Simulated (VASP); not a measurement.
# AlIn2B2As (P4mm) in VASP: further runs, part 2 of 2

VASP 6.6.1.

### 3 Single point, PBE

This run uses another cell than the first one, of 18.39 Å³/atom.

Input file INCAR:

```
PREC = Accurate ; ENCUT = 500
EDIFF = 1E-6 ; ISMEAR = 0
SIGMA = 0.2 ; LREAL = F
LASPH = T ; NELM = 120
ALGO = Normal ; ISIF = 2
LWAVE = F ; LCHARG = F
GGA = PE ; NBANDS = 29
GGA_COMPAT = F
```

Input file KPOINTS:

```
regular mesh
0
Gamma
  4 4 3
```

Input file POSCAR:

```
AlIn2B2As
1.0
    4.7805775005      0.0000000000      0.0000000000
    0.0000000000      4.7805775005      0.0000000000
    0.0000000000      0.0000000000      4.8268823730
Al In B As
1 2 2 1
Direct
    0.5000000000      0.5000000000      0.1830235178
    0.0000000000      0.5000000000      0.6385801435
    0.5000000000      0.0000000000      0.6385801435
    0.5000000000      0.5000000000      0.6904427647
    0.0000000000      0.0000000000      0.8031154477
    0.0000000000      0.0000000000      0.2051821628
```

Potentials or basis: VASP PAW PBE potentials, release 64 (Al, In_d, B, As).

Started as:

```
> cat potpaw_PBE.64/Al/POTCAR potpaw_PBE.64/In_d/POTCAR potpaw_PBE.64/B/POTCAR potpaw_PBE.64/As/POTCAR > POTCAR
> mpirun -np 1 vasp_std > vasp.out
```

OUTCAR:

```text
PREC = Accurate
   ENCUT = 500
   EDIFF = 1E-6
   ISMEAR = 0
   LREAL = F
   LASPH = T
   NELM = 120
   ISIF = 2
   GGA = PE

 ion  position               nearest neighbor table
   1  0.500  0.500  0.183-   4 2.38   4 2.45   3 3.25   2 3.25   3 3.25   2 3.25   2 3.55   3 3.55
                             3 3.55   2 3.55
   2  0.000  0.500  0.639-   4 2.40   4 2.40   5 2.52   5 2.52   6 3.18   6 3.18   1 3.25   1 3.25
                             3 3.38   3 3.38   3 3.38   3 3.38   1 3.55   1 3.55
   3  0.500  0.000  0.639-   4 2.40   4 2.40   5 2.52   5 2.52   6 3.18   6 3.18   1 3.25   1 3.25
                             2 3.38   2 3.38   2 3.38   2 3.38   1 3.55   1 3.55
   4  0.500  0.500  0.690-   1 2.38   2 2.40   3 2.40   3 2.40   2 2.40   1 2.45
   5  0.000  0.000  0.803-   6 1.94   3 2.52   2 2.52   2 2.52   3 2.52
   6  0.000  0.000  0.205-   5 1.94   3 3.18   2 3.18   2 3.18   3 3.18

  LATTYP: Found a simple tetragonal cell.
 ALAT       =     4.7805775005
 C/A-ratio  =     1.0096860416

  Lattice vectors:

 A1 = (   4.7805775005,   0.0000000000,   0.0000000000)
 A2 = (   0.0000000000,   4.7805775005,   0.0000000000)
 A3 = (   0.0000000000,   0.0000000000,   4.8268823730)

Analysis of symmetry for initial positions (statically):
=====================================================================
 Subroutine PRICEL returns:
 Original cell was already a primitive cell.

 Routine SETGRP: Setting up the symmetry group for a
 simple tetragonal supercell.

 Subroutine GETGRP returns: Found  8 space group operations
 (whereof  8 operations were pure point group operations)
 out of a pool of 16 trial point group operations.

The static configuration has the point symmetry C_4v.

Analysis of symmetry for dynamics (positions and initial velocities):
=====================================================================
 Subroutine PRICEL returns:
 Original cell was already a primitive cell.

 Routine SETGRP: Setting up the symmetry group for a
 simple tetragonal supercell.

 Subroutine GETGRP returns: Found  8 space group operations
 (whereof  8 operations were pure point group operations)
 out of a pool of 16 trial point group operations.

The dynamic configuration has the point symmetry C_4v.

 Subroutine INISYM returns: Found  8 space group operations
 (whereof  8 operations are pure point group operations),
 and found     1 'primitive' translations

----------------------------------------------------------------------------------------

                                     Primitive cell

  volume of cell :     110.3132

  direct lattice vectors                    reciprocal lattice vectors
     4.780577500  0.000000000  0.000000000     0.209179749  0.000000000  0.000000000
     0.000000000  4.780577500  0.000000000     0.000000000  0.209179749  0.000000000
     0.000000000  0.000000000  4.826882373     0.000000000  0.000000000  0.207173062

  length of vectors
     4.780577500  4.780577500  4.826882373     0.209179749  0.209179749  0.207173062

  position of ions in fractional coordinates (direct lattice)
     0.500000000  0.500000000  0.183023518
     0.000000000  0.500000000  0.638580144
     0.500000000  0.000000000  0.638580144
     0.500000000  0.500000000  0.690442765
     0.000000000  0.000000000  0.803115448
     0.000000000  0.000000000  0.205182163

[... 42 lines left out ...]
  0.500000  0.500000  0.000000      1.000000
  0.000000  0.000000  0.333333      2.000000
  0.250000  0.000000  0.333333      8.000000
  0.500000  0.000000  0.333333      4.000000
  0.250000  0.250000  0.333333      8.000000
  0.500000  0.250000  0.333333      8.000000
  0.500000  0.500000  0.333333      2.000000
   k-points           NKPTS =     12   k-points in BZ     NKDIM =     12   number of bands    NBANDS=     29
   number of dos      NEDOS =    301   number of ions     NIONS =      6
   total plane-waves  NPLWV =  46656
   dimension x,y,z NGX =    36 NGY =   36 NGZ =   36
   dimension x,y,z NGXF=    72 NGYF=   72 NGZF=   72
   ions per type =               1   2   2   1
   NGX,Y,Z   is equivalent  to a cutoff of  12.52, 12.52, 12.40 a.u.
   NGXF,Y,Z  is equivalent  to a cutoff of  25.04, 25.04, 24.80 a.u.
 SYSTEM =  unknown system
   PREC   = accura    normal or accurate (medium, high low for compatibility)
   ISTART =      0    job   : 0-new  1-cont  2-samecut
   ICHARG =      2    charge: 1-file 2-atom 10-const
   ISPIN  =      1    spin polarized calculation?
   LNONCOLLINEAR =      F non collinear calculations
   LSORBIT =      F    spin-orbit coupling
   LASPH  =      T    aspherical Exc in radial PAW
   ENCUT  =  500.0 eV  36.75 Ry    6.06 a.u.   8.72  8.72  8.80*2*pi/ulx,y,z
   NELM   =    120;   NELMIN=  2; NELMDL= -5     # of ELM steps
   EDIFF  = 0.1E-05   stopping-criterion for ELM
   LREAL  =      F    real-space projection
   EDIFFG = 0.1E-04   stopping-criterion for IOM
   NSW    =      0    number of steps for IOM
   IBRION =     -1    ionic relax: 0-MD 1-quasi-New 2-CG
   NFREE  =      0    steps in history (QN), initial steepest desc. (CG)
   ISIF   =      2    stress and relaxation
   ISYM   =      2    0-nonsym 1-usesym 2-fastsym
   POTIM  = 0.5000    time-step for ionic-motion
   TEBEG  =    0.0;   TEEND  =   0.0 temperature during run
   PSTRESS=    0.0 pullay stress
   NELECT =      40.0000    total number of electrons
   NUPDOWN=      -1.0000    fix difference up-down
   EMIN   =  10.00;   EMAX   =-10.00  energy-range for DOS
   EFERMI =   0.00;   METHOD = LEGACY
   ISMEAR =     0;   SIGMA  =   0.20  broadening in eV -4-tet -1-fermi 0-gaus
   EFERMI_NEDOS =   21; number of points for ismear=-14 and -15
   IALGO  =     38    algorithm
   IMIX   =      4    mixing-type and parameters
     AMIX     =   0.40;   BMIX     =  1.00
     AMIX_MAG =   1.60;   BMIX_MAG =  1.00
  volume/ion in A,a.u.               =      18.39       124.07
  Fermi-wavevector in a.u.,A,eV,Ry     =   1.167398  2.206063 18.542272  1.362819
  Thomas-Fermi vector in A             =   2.303899
   LORBIT       =      0    0 simple, 1 ext, 2 COOP (PROOUT), +10 PAW based schemes
   GGA     = PE    functional components
   LHFCALC =     F    Hartree Fock is set to
   AEXX    =    0.0000 exact exchange contribution
   IVDW    =     0    specifies the selected vdW correction
   LEPSILON=     F    determine dielectric tensor
   LRPA    =     F    only Hartree local field effects (RPA)
 non-spin polarized calculation
 Gauss-broadening in eV      SIGMA  =   0.20
  energy-cutoff  :      500.00
  volume of cell :      110.31
 maximum number of plane-waves:      2817
 NGX is ok and might be reduce to    36

 number of electron      40.0000018 magnetization

 Free energy of the ion-electron system (eV)
  ---------------------------------------------------
  ext. energy  EPLUGINS =         0.00000000
  ---------------------------------------------------
  free energy    TOTEN  =       -22.36658613 eV

  energy without entropy =      -22.32705831  energy(sigma->0) =      -22.34682222

 E-fermi :   6.3778     XC(G=0): -10.2159

 val. band max:        6.2337032503   @ k =   0.2500   0.0000   0.3333
 cond. band min:       6.4544625257   @ k =   0.2500   0.2500   0.3333
 fundamental gap:      0.2207592754
 Fermi energy:         6.3778024766

 k-point     1 :       0.0000    0.0000    0.0000
  band No.  band energies     occupation
      1      -8.5042      2.00000
      2      -8.3122      2.00000
      3      -8.2758      2.00000
      4      -8.1848      2.00000
      5      -8.1848      2.00000
      6      -8.0837      2.00000
[... 373 lines left out ...]
     28      12.5387      0.00000
     29      13.0699      0.00000

------------------------ aborting loop because EDIFF is reached ----------------------------------------

  FORCE on cell =-STRESS in cart. coord.  units (eV):
  Direction    XX          YY          ZZ          XY          YZ          ZX
  --------------------------------------------------------------------------------------
  -------------------------------------------------------------------------------------
  Total        0.2764839      0.2764839      0.2655694      0.0000000     -0.0000000      0.0000000
  in kB        4.0156242      4.0156242      3.8571024      0.0000000     -0.0000000      0.0000000
  external PRESSURE =       3.9627836 kB  Pullay stress =       0.0000000 kB

 VOLUME and BASIS-vectors are now :
 -----------------------------------------------------------------------------
  energy-cutoff  :      500.00
  volume of cell :      110.31
      direct lattice vectors                 reciprocal lattice vectors
     4.780577500  0.000000000  0.000000000     0.209179749  0.000000000  0.000000000
     0.000000000  4.780577500  0.000000000     0.000000000  0.209179749  0.000000000
     0.000000000  0.000000000  4.826882373     0.000000000  0.000000000  0.207173062

 POSITION                                       TOTAL-FORCE (eV/Angst)
 -----------------------------------------------------------------------------------
      2.39029      2.39029      0.88343        -0.000000     -0.000000     -0.060288
      0.00000      2.39029      3.08235        -0.000000     -0.000000      0.008202
      2.39029      0.00000      3.08235        -0.000000     -0.000000      0.008202
      2.39029      2.39029      3.33269        -0.000000      0.000000      0.061082
      0.00000      0.00000      3.87654         0.000000     -0.000000     -0.141611
      0.00000      0.00000      0.99039        -0.000000     -0.000000      0.124412
 -----------------------------------------------------------------------------------
    total drift:                                0.000000     -0.000000     -0.000112

  FREE ENERGIE OF THE ION-ELECTRON SYSTEM (eV)
  ---------------------------------------------------
  free  energy   TOTEN  =       -22.3665861319 eV

  energy  without entropy=      -22.3270583099  energy(sigma->0) =      -22.34682222
```

OSZICAR:

```text
N       E                     dE             d eps       ncg     rms          rms(c)
DAV:   1     0.304052079530E+03    0.30405E+03   -0.17348E+04   696   0.150E+03
DAV:   2     0.725445152205E+01   -0.29680E+03   -0.28756E+03   701   0.370E+02
DAV:   3    -0.234320078272E+02   -0.30686E+02   -0.29973E+02   874   0.126E+02
DAV:   4    -0.247114965683E+02   -0.12795E+01   -0.12714E+01   859   0.243E+01
DAV:   5    -0.247651934659E+02   -0.53697E-01   -0.53665E-01  1050   0.498E+00    0.904E+00
DAV:   6    -0.223805574125E+02    0.23846E+01   -0.92219E+00   964   0.201E+01    0.409E+00
DAV:   7    -0.223808872437E+02   -0.32983E-03   -0.11365E+00   781   0.454E+00    0.193E+00
DAV:   8    -0.223697092060E+02    0.11178E-01   -0.80468E-02   916   0.142E+00    0.773E-01
DAV:   9    -0.223666742665E+02    0.30349E-02   -0.10776E-02   864   0.573E-01    0.260E-01
DAV:  10    -0.223665699536E+02    0.10431E-03   -0.18994E-03   854   0.249E-01    0.156E-01
DAV:  11    -0.223665909463E+02   -0.20993E-04   -0.36983E-04  1036   0.129E-01    0.609E-02
DAV:  12    -0.223665859560E+02    0.49903E-05   -0.64098E-05   818   0.433E-02    0.155E-02
DAV:  13    -0.223665863361E+02   -0.38015E-06   -0.10352E-05   988   0.306E-02    0.366E-03
DAV:  14    -0.223665861319E+02    0.20423E-06   -0.69317E-07   483   0.487E-03
   1 F= -.22366586E+02 E0= -.22346822E+02  d E =-.395278E-01
```

Run time: 30 s. Hardware: 1 thread of Intel Xeon (Emerald Rapids), shared host; peak memory 0.22 GiB.

Results:

```yaml
Free_energy: -22.3666 eV
Pressure: 0.4 GPa
Largest_force: 0.142 eV/Å
Band_gap_on_the_k_mesh: zero (bands 20 and 21 overlap by 2.73 eV)
```

Forces on the atoms (eV/Å):
```
Al   0.000  0.000 -0.060
In   0.000  0.000  0.008
In   0.000  0.000  0.008
B    0.000  0.000  0.061
B    0.000  0.000 -0.142
As   0.000  0.000  0.124
```

Levels at points of the mesh, in eV from the Fermi level:
```tsv
k point	band 18	band 19	band 20	band 21	band 22	band 23
(0.00, 0.00, 0.00)	-2.21	-0.87	-0.87	-0.79	1.17	1.17
(0.50, 0.00, 0.00)	-2.77	-2.33	-2.20	1.66	2.14	2.46
(0.50, 0.50, 0.00)	-1.42	-1.00	-1.00	0.32	0.32	2.70
```

Caveat: the k points lie up to 0.43 Å⁻¹ apart, too coarse for converged energies and pressures of a metal; spin-orbit coupling is left out, which moves the levels of the heavy elements.

The gap in the log of VASP goes by the Fermi energy; the results here count the filled bands.